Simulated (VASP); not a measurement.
A run of VASP 6.6.1 is set up as follows.

Contents of INCAR:

```
ALGO = Normal ; EDIFF = 1E-6
EDIFFG = -0.005 ; ENCUT = 600
GGA = PE ; IBRION = 2
ISIF = 3 ; ISMEAR = 0
LASPH = True ; LCHARG = False
LREAL = False ; LWAVE = False
NELM = 80 ; NSW = 100
PREC = Accurate ; SIGMA = 0.02
```

KPOINTS

```
k-points
0
Gamma
  6 6 6
```

POSCAR

```
LiNbO3
1.0
    2.6448997443      1.5270335794      4.6161700000
   -2.6448997443      1.5270335794      4.6161700000
    0.0000000000     -3.0540671587      4.6161700000
Li Nb O
2 2 6
Direct
    0.2500000000      0.2500000000      0.2500000000
    0.7500000000      0.7500000000      0.7500000000
    0.0000000000      0.0000000000      0.0000000000
    0.5000000000      0.5000000000      0.5000000000
    0.1435500000      0.3564500000      0.7500000000
    0.7500000000      0.1435500000      0.3564500000
    0.3564500000      0.7500000000      0.1435500000
    0.8564500000      0.6435500000      0.2500000000
    0.2500000000      0.8564500000      0.6435500000
    0.6435500000      0.2500000000      0.8564500000
```

Potentials or basis: VASP PAW PBE potentials, release 64 (Li_sv, Nb_sv, O).

Command:

```console
$ cat potpaw_PBE.64/Li_sv/POTCAR potpaw_PBE.64/Nb_sv/POTCAR potpaw_PBE.64/O/POTCAR > POTCAR
$ mpirun -np 1 vasp_std > vasp.out
```

**Question.** What does it give for the relaxed cell?

**Answer.** a = 5.491 Å, b = 5.491 Å, c = 5.491 Å, α = 56.75°, β = 56.75°, γ = 56.75°.

**Question.** Estimate the relaxed volume.

**Answer.** 10.83 Å³/atom.

**Question.** What does it give for the space group after relaxing (to 0.1 Å)?

**Answer.** R-3c (No. 167).

Final structure:
```xyz
10
Lattice="2.6095 1.5066 4.5907 -2.6095 1.5066 4.5907 0.0000 -3.0132 4.5907" Properties=species:S:1:pos:R:3 pbc="T T T"
Li    0.0000    0.0000    3.4430
Li    0.0000    0.0000   10.3291
Nb    0.0000   -3.0132    4.5907
Nb    0.0000    0.0000    6.8860
O    -0.6249   -1.5066    5.7384
O     1.6172    0.2121    5.7384
O    -0.9923    1.2945    5.7384
O     0.6249    1.5066    8.0337
O    -1.6172   -0.2121    8.0337
O     0.9923   -1.2945    8.0337
```

Caveat: the cutoff is under 1.25 times the usual one of these potentials, so pressure, stress and relaxed cells hold a basis-set (Pulay) error.

Timing: the PBE cell relaxation behind this (10 atoms in its input) took 14 min of wall time on one MPI rank of Intel Xeon 6975P-C (Granite Rapids). The host was shared, so the time is rough.
